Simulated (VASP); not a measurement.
# CuRu14 (a cell with a defect) in VASP: notebook

Aim: see how the results for CuRu14 (a cell with a defect) move with the level of theory and the settings. Levels: PBE, PBEsol. Tasks: single point.

All numbers are computed with VASP 6.6.1; they aren't measurements. Logs are shortened: lines on timing, memory, paths and dates and some standing lists are left out, and cuts for length are marked.

### 1 The cell of the first run

The cell holds a defect, 15 atoms: a = 5.445 Å, b = 5.445 Å, c = 8.574 Å, α = 90.00°, β = 90.00°, γ = 120.00°.

### 2 Single point, PBE

Input file INCAR:

```
SYSTEM = CuRu14
ALGO = Normal
EDIFF = 1E-6
ENCUT = 520
GGA = PE
GGA_COMPAT = .False.
ISIF = 2
ISMEAR = 1
LASPH = .True.
LCHARG = .False.
LREAL = .False.
LWAVE = .False.
NBANDS = 116
NELM = 120
PREC = Accurate
SIGMA = 0.1
```

Input file KPOINTS:

```
k-points
0
Gamma
  4 4 2
  0 0 0
```

Input file POSCAR:

```
CuRu14
1.0
    5.4453429782      0.0000000590      0.0000000000
   -2.7226715400      4.7158053221      0.0000000000
    0.0000000000      0.0000000000      8.5740128100
Ru Cu
14 1
Direct
    0.1702852513      0.3304528369      0.1227549981
    0.3298346999      0.1705780588      0.8766444381
    0.1707653961      0.8316648372      0.1219613820
    0.3218679972      0.6523213634      0.3807038619
    0.1722188722      0.8445813089      0.6280077859
    0.3239009973      0.6550121426      0.8696894272
    0.6686801179      0.3295671173      0.1218719084
    0.8486499860      0.1792595960      0.3805965150
    0.6554765761      0.3274643368      0.6281974992
    0.8455866566      0.1769302945      0.8699537803
    0.6639876514      0.8368747941      0.1306326676
    0.8317883101      0.6675515228      0.3798113801
    0.6653591710      0.8371594323      0.6266575686
    0.8325365047      0.6677928798      0.8734286187
    0.3346339757      0.1658534377      0.3760471400
```

Potentials or basis: VASP PAW PBE potentials, release 64 (Ru_pv, Cu).

The run is started by

```console
> cat potpaw_PBE.64/Ru_pv/POTCAR potpaw_PBE.64/Cu/POTCAR > POTCAR
> mpirun -np 1 vasp_std > vasp.out
```

OUTCAR:

```text
SYSTEM = CuRu14
   EDIFF = 1E-6
   ENCUT = 520
   GGA = PE
   ISIF = 2
   ISMEAR = 1
   LASPH = .True.
   LREAL = .False.
   NELM = 120
   PREC = Accurate

 ion  position               nearest neighbor table
   1  0.170  0.330  0.123-   2 2.59  10 2.65   6 2.66  15 2.67   8 2.68   4 2.68   7 2.72   3 2.72
                            11 2.72  11 2.72   3 2.73   7 2.73
   2  0.330  0.171  0.877-   1 2.59   9 2.63   5 2.63   7 2.64   3 2.64   6 2.65  10 2.65  14 2.72
                            14 2.72  10 2.79   6 2.79
   3  0.171  0.832  0.122-   2 2.64  14 2.66   6 2.66  11 2.67  15 2.69   7 2.71   4 2.71   1 2.72
                             1 2.73  12 2.73   7 2.73  11 2.77
   4  0.322  0.652  0.381-   8 2.58  13 2.66   5 2.67   1 2.68  11 2.68  15 2.68  12 2.71   3 2.71
                            12 2.74  15 2.76   8 2.87
   5  0.172  0.845  0.628-   6 2.63   2 2.63   9 2.63  15 2.64  14 2.64  12 2.67   4 2.67  13 2.71
                            13 2.74   9 2.81
   6  0.324  0.655  0.870-  10 2.60   5 2.63  13 2.63   2 2.65   1 2.66   3 2.66  14 2.71  14 2.74
                            11 2.75   2 2.79  10 2.84
   7  0.669  0.330  0.122-   2 2.64  14 2.66  10 2.66  11 2.67  15 2.69   3 2.71   8 2.71   1 2.72
                            12 2.73   1 2.73   3 2.73  11 2.78
   8  0.849  0.179  0.381-   4 2.58  13 2.66   9 2.67   1 2.68  15 2.68  11 2.68  12 2.71   7 2.71
                            12 2.74  15 2.76   4 2.87
   9  0.655  0.327  0.628-  10 2.62   2 2.63   5 2.63  15 2.64  14 2.65  12 2.67   8 2.67  13 2.70
                            13 2.75   5 2.81
  10  0.846  0.177  0.870-   6 2.60   9 2.62  13 2.63   1 2.65   2 2.65   7 2.66  14 2.71  14 2.74
                            11 2.75   2 2.79   6 2.84
  11  0.664  0.837  0.131-  12 2.66   7 2.67   3 2.67   4 2.68   8 2.68  14 2.72   1 2.72   1 2.72
                            10 2.75   6 2.75   3 2.77   7 2.78
  12  0.832  0.668  0.380-  13 2.64  11 2.66   5 2.67   9 2.67   8 2.71   4 2.71  15 2.72  15 2.73
                             7 2.73   3 2.73   4 2.74   8 2.74
  13  0.665  0.837  0.627-  10 2.63   6 2.63  12 2.64  14 2.64   8 2.66   4 2.66   9 2.70   5 2.71
                             5 2.74   9 2.75
  14  0.833  0.668  0.873-   5 2.64  13 2.64   9 2.65   7 2.66   3 2.66  10 2.71   6 2.71  11 2.72
                             2 2.72   2 2.72   6 2.74  10 2.74
  15  0.335  0.166  0.376-   5 2.64   9 2.64   1 2.67   8 2.68   4 2.68   3 2.69   7 2.69  12 2.72
                            12 2.73   4 2.76   8 2.76

  LATTYP: Found a hexagonal cell.
 ALAT       =     5.4453429782
 C/A-ratio  =     1.5745588192

  Lattice vectors:

 A1 = (   5.4453429782,   0.0000000590,   0.0000000000)
 A2 = (  -2.7226715400,   4.7158053221,   0.0000000000)
 A3 = (   0.0000000000,   0.0000000000,   8.5740128100)

Analysis of symmetry for initial positions (statically):
=====================================================================
 Subroutine PRICEL returns:
 Original cell was already a primitive cell.

 Routine SETGRP: Setting up the symmetry group for a
 hexagonal supercell.

 Subroutine GETGRP returns: Found  1 space group operations
 (whereof  1 operations were pure point group operations)
 out of a pool of 24 trial point group operations.

The static configuration has the point symmetry C_1 .

Analysis of symmetry for dynamics (positions and initial velocities):
=====================================================================
 Subroutine PRICEL returns:
 Original cell was already a primitive cell.

 Routine SETGRP: Setting up the symmetry group for a
 hexagonal supercell.

 Subroutine GETGRP returns: Found  1 space group operations
 (whereof  1 operations were pure point group operations)
 out of a pool of 24 trial point group operations.

The dynamic configuration has the point symmetry C_1 .

 Subroutine INISYM returns: Found  1 space group operations
 (whereof  1 operations are pure point group operations),
 and found     1 'primitive' translations

----------------------------------------------------------------------------------------

                                     Primitive cell

  volume of cell :     220.1736

  direct lattice vectors                    reciprocal lattice vectors
     5.445342978  0.000000059  0.000000000     0.183643160  0.106026431  0.000000000
    -2.722671540  4.715805322  0.000000000    -0.000000002  0.212052857  0.000000000
     0.000000000  0.000000000  8.574012810     0.000000000  0.000000000  0.116631503

  length of vectors
     5.445342978  5.445342978  8.574012810     0.212052857  0.212052857  0.116631503

  position of ions in fractional coordinates (direct lattice)
     0.170285251  0.330452837  0.122754998
     0.329834700  0.170578059  0.876644438
     0.170765396  0.831664837  0.121961382
     0.321867997  0.652321363  0.380703862
     0.172218872  0.844581309  0.628007786
     0.323900997  0.655012143  0.869689427
     0.668680118  0.329567117  0.121871908
     0.848649986  0.179259596  0.380596515
     0.655476576  0.327464337  0.628197499
     0.845586657  0.176930295  0.869953780
     0.663987651  0.836874794  0.130632668
     0.831788310  0.667551523  0.379811380
     0.665359171  0.837159432  0.626657569
     0.832536505  0.667792880  0.873428619
     0.334633976  0.165853438  0.376047140

  ion indices of the primitive-cell ions
   primitive index   ion index
                 1           1
                 2           2
                 3           3
                 4           4
                 5           5
                 6           6
                 7           7
                 8           8
                 9           9
                10          10
                11          11
                12          12
                13          13
                14          14
                15          15

----------------------------------------------------------------------------------------

 KPOINTS: k-points

Automatic generation of k-mesh.
 Grid dimensions read from file:
 generate k-points for:    4    4    2

 Generating k-lattice:

  Cartesian coordinates                     Fractional coordinates (reciprocal lattice)
     0.045910790  0.026506608  0.000000000     0.250000000  0.000000000  0.000000000
    -0.000000001  0.053013214  0.000000000    -0.000000000  0.250000000  0.000000000
     0.000000000  0.000000000  0.058315751     0.000000000  0.000000000  0.500000000

  Length of vectors
     0.053013214  0.053013214  0.058315751

  Shift w.r.t. Gamma in fractional coordinates (k-lattice)
     0.000000000  0.000000000  0.000000000

 Subroutine IBZKPT returns following result:
 ===========================================

 Found     20 irreducible k-points:

 Following reciprocal coordinates:
            Coordinates               Weight
  0.000000  0.000000  0.000000      1.000000
  0.250000  0.000000  0.000000      2.000000
  0.000000  0.250000  0.000000      2.000000
 -0.250000  0.250000  0.000000      2.000000
  0.500000  0.000000  0.000000      1.000000
  0.000000  0.500000  0.000000      1.000000
[... 12 lines left out ...]
 -0.250000  0.500000  0.500000      2.000000
  0.500000  0.250000  0.500000      2.000000
   k-points           NKPTS =     20   k-points in BZ     NKDIM =     20   number of bands    NBANDS=    116
   number of dos      NEDOS =    301   number of ions     NIONS =     15
   total plane-waves  NPLWV = 102400
   dimension x,y,z NGX =    40 NGY =   40 NGZ =   64
   dimension x,y,z NGXF=    80 NGYF=   80 NGZF=  128
   ions per type =              14   1
   NGX,Y,Z   is equivalent  to a cutoff of  12.21, 12.21, 12.41 a.u.
   NGXF,Y,Z  is equivalent  to a cutoff of  24.42, 24.42, 24.82 a.u.
 SYSTEM =  CuRu14
   PREC   = accura    normal or accurate (medium, high low for compatibility)
   ISTART =      0    job   : 0-new  1-cont  2-samecut
   ICHARG =      2    charge: 1-file 2-atom 10-const
   ISPIN  =      1    spin polarized calculation?
   LNONCOLLINEAR =      F non collinear calculations
   LSORBIT =      F    spin-orbit coupling
   LASPH  =      T    aspherical Exc in radial PAW
   ENCUT  =  520.0 eV  38.22 Ry    6.18 a.u.  10.12 10.12 15.94*2*pi/ulx,y,z
   NELM   =    120;   NELMIN=  2; NELMDL= -5     # of ELM steps
   EDIFF  = 0.1E-05   stopping-criterion for ELM
   LREAL  =      F    real-space projection
   EDIFFG = 0.1E-04   stopping-criterion for IOM
   NSW    =      0    number of steps for IOM
   IBRION =     -1    ionic relax: 0-MD 1-quasi-New 2-CG
   NFREE  =      0    steps in history (QN), initial steepest desc. (CG)
   ISIF   =      2    stress and relaxation
   ISYM   =      2    0-nonsym 1-usesym 2-fastsym
   POTIM  = 0.5000    time-step for ionic-motion
   TEBEG  =    0.0;   TEEND  =   0.0 temperature during run
   PSTRESS=    0.0 pullay stress
   NELECT =     207.0000    total number of electrons
   NUPDOWN=      -1.0000    fix difference up-down
   EMIN   =  10.00;   EMAX   =-10.00  energy-range for DOS
   EFERMI =   0.00;   METHOD = LEGACY
   ISMEAR =     1;   SIGMA  =   0.10  broadening in eV -4-tet -1-fermi 0-gaus
   EFERMI_NEDOS =   21; number of points for ismear=-14 and -15
   IALGO  =     38    algorithm
   IMIX   =      4    mixing-type and parameters
     AMIX     =   0.40;   BMIX     =  1.00
     AMIX_MAG =   1.60;   BMIX_MAG =  1.00
  volume/ion in A,a.u.               =      14.68        99.05
  Fermi-wavevector in a.u.,A,eV,Ry     =   1.603774  3.030694 34.995428  2.572091
  Thomas-Fermi vector in A             =   2.700384
   LORBIT       =      0    0 simple, 1 ext, 2 COOP (PROOUT), +10 PAW based schemes
   GGA     = PE    functional components
   LHFCALC =     F    Hartree Fock is set to
   AEXX    =    0.0000 exact exchange contribution
   IVDW    =     0    specifies the selected vdW correction
   LEPSILON=     F    determine dielectric tensor
   LRPA    =     F    only Hartree local field effects (RPA)
 non-spin polarized calculation
 Methfessel and Paxton  Order N= 1 SIGMA  =   0.10
  energy-cutoff  :      520.00
  volume of cell :      220.17
 maximum number of plane-waves:      5996
   NGX = 21   NGY = 21   NGZ = 31

 number of electron     207.0000010 magnetization

 Free energy of the ion-electron system (eV)
  ---------------------------------------------------
  ext. energy  EPLUGINS =         0.00000000
  ---------------------------------------------------
  free energy    TOTEN  =      -129.20565342 eV

  energy without entropy =     -129.20272507  energy(sigma->0) =     -129.20467730

 E-fermi :  11.0559     XC(G=0): -13.4259

 val. band max:       11.0509430465   @ k =  -0.2500   0.2500   0.5000
 cond. band min:      11.0707608245   @ k =   0.5000   0.5000   0.0000
 fundamental gap:      0.0198177780
 Fermi energy:        11.0559184700

 k-point     1 :       0.0000    0.0000    0.0000
  band No.  band energies     occupation
      1     -32.4316      2.00000
      2     -32.3811      2.00000
      3     -32.3657      2.00000
      4     -32.3652      2.00000
      5     -32.3256      2.00000
      6     -32.2901      2.00000
[... 107 lines left out ...]
    114      12.6358     -0.00000
    115      12.6952     -0.00000
[... 2240 lines left out ...]
    114      11.9640     -0.00000
    115      12.0103     -0.00000
 [bands above 115 left out]

------------------------ aborting loop because EDIFF is reached ----------------------------------------

  FORCE on cell =-STRESS in cart. coord.  units (eV):
  Direction    XX          YY          ZZ          XY          YZ          ZX
  --------------------------------------------------------------------------------------
  -------------------------------------------------------------------------------------
  Total       -8.1455002     -8.6277749    -10.7012269     -0.4244984      0.3805194     -0.7059479
  in kB      -59.2738450    -62.7833013    -77.8715678     -3.0890250      2.7689950     -5.1370996
  external PRESSURE =     -66.6429047 kB  Pullay stress =       0.0000000 kB

 VOLUME and BASIS-vectors are now :
 -----------------------------------------------------------------------------
  energy-cutoff  :      520.00
  volume of cell :      220.17
      direct lattice vectors                 reciprocal lattice vectors
     5.445342978  0.000000059  0.000000000     0.183643160  0.106026431  0.000000000
    -2.722671540  4.715805322  0.000000000    -0.000000002  0.212052857  0.000000000
     0.000000000  0.000000000  8.574012810     0.000000000  0.000000000  0.116631503

 POSITION                                       TOTAL-FORCE (eV/Angst)
 -----------------------------------------------------------------------------------
      0.02755      1.55835      1.05250         0.002415     -0.003140     -0.001149
      1.33164      0.80441      7.51636        -0.004852     -0.000495      0.008702
     -1.33447      3.92197      1.04570        -0.007758     -0.006215     -0.004478
     -0.02338      3.07622      3.26416         0.000110      0.000621      0.001046
     -1.36173      3.98288      5.38455        -0.002557     -0.006612      0.001587
     -0.01963      3.08891      7.45673        -0.003986     -0.002344      0.006655
      2.74389      1.55417      1.04493         0.002432      0.010184     -0.004883
      4.13313      0.84535      3.26324        -0.002830     -0.001844     -0.003412
      2.67772      1.54426      5.38617        -0.003636      0.014318     -0.003956
      4.12279      0.83437      7.45899         0.006653      0.005649      0.000516
      1.33711      3.94654      1.12005         0.008090     -0.007471      0.012581
      2.71185      3.14804      3.25651         0.000030      0.005173      0.003576
      1.34380      3.94788      5.37297         0.003314     -0.004936     -0.013903
      2.71527      3.14918      7.48879         0.007254     -0.001524      0.001793
      1.37063      0.78213      3.22423        -0.004678     -0.001363     -0.004675
 -----------------------------------------------------------------------------------
    total drift:                                0.000075      0.000034     -0.000132

  FREE ENERGIE OF THE ION-ELECTRON SYSTEM (eV)
  ---------------------------------------------------
  free  energy   TOTEN  =      -129.2056534155 eV

  energy  without entropy=     -129.2027250716  energy(sigma->0) =     -129.20467730
```

Wall time 27 min (1 thread of Intel Xeon 8259CL, shared host); peak memory 0.52 GiB.

Results:

```
Free energy            : -129.2057 eV
Pressure               : -6.7 GPa
Largest force          : 0.017 eV/Å
Band gap on the k mesh : zero (an odd number of electrons rules out a gap without spin polarisation)
```

Forces in eV/Å, atoms in the order of the input:
```
Ru   0.002 -0.003 -0.001
Ru  -0.005  0.000  0.009
Ru  -0.008 -0.006 -0.004
Ru   0.000  0.001  0.001
Ru  -0.003 -0.007  0.002
Ru  -0.004 -0.002  0.007
Ru   0.002  0.010 -0.005
Ru  -0.003 -0.002 -0.003
Ru  -0.004  0.014 -0.004
Ru   0.007  0.006  0.001
Ru   0.008 -0.007  0.013
Ru   0.000  0.005  0.004
Ru   0.003 -0.005 -0.014
Ru   0.007 -0.002  0.002
Cu  -0.005 -0.001 -0.005
```

Stress tensor (GPa, compression positive):
```
-5.93 -0.31 -0.51
-0.31 -6.28  0.28
-0.51  0.28 -7.79
```

Levels at points of the mesh, in eV from the Fermi level:
```
           k point  band 102  band 103  band 104  band 105  band 106  band 107
(0.00, 0.00, 0.00)      0.46      0.47      0.56      0.64      0.64      0.88
(0.50, 0.00, 0.00)     -0.57     -0.47     -0.29     -0.20     -0.03      0.10
(0.00, 0.50, 0.00)     -0.57     -0.48     -0.28     -0.19     -0.04      0.10
(0.50, 0.50, 0.00)     -0.59     -0.25     -0.22     -0.19     -0.12      0.01
(0.00, 0.00, 0.50)      0.49      0.71      0.86      0.90      0.95      0.98
(0.50, 0.00, 0.50)     -0.49     -0.42     -0.29     -0.28     -0.15     -0.07
(0.00, 0.50, 0.50)     -0.48     -0.42     -0.28     -0.27     -0.14     -0.07
(0.50, 0.50, 0.50)     -0.46     -0.38     -0.28     -0.15     -0.06      0.06
```

Caveat: the k points lie up to 0.37 Å⁻¹ apart, too coarse for converged energies and pressures of a metal.

(Continued in part 2 of 2.)
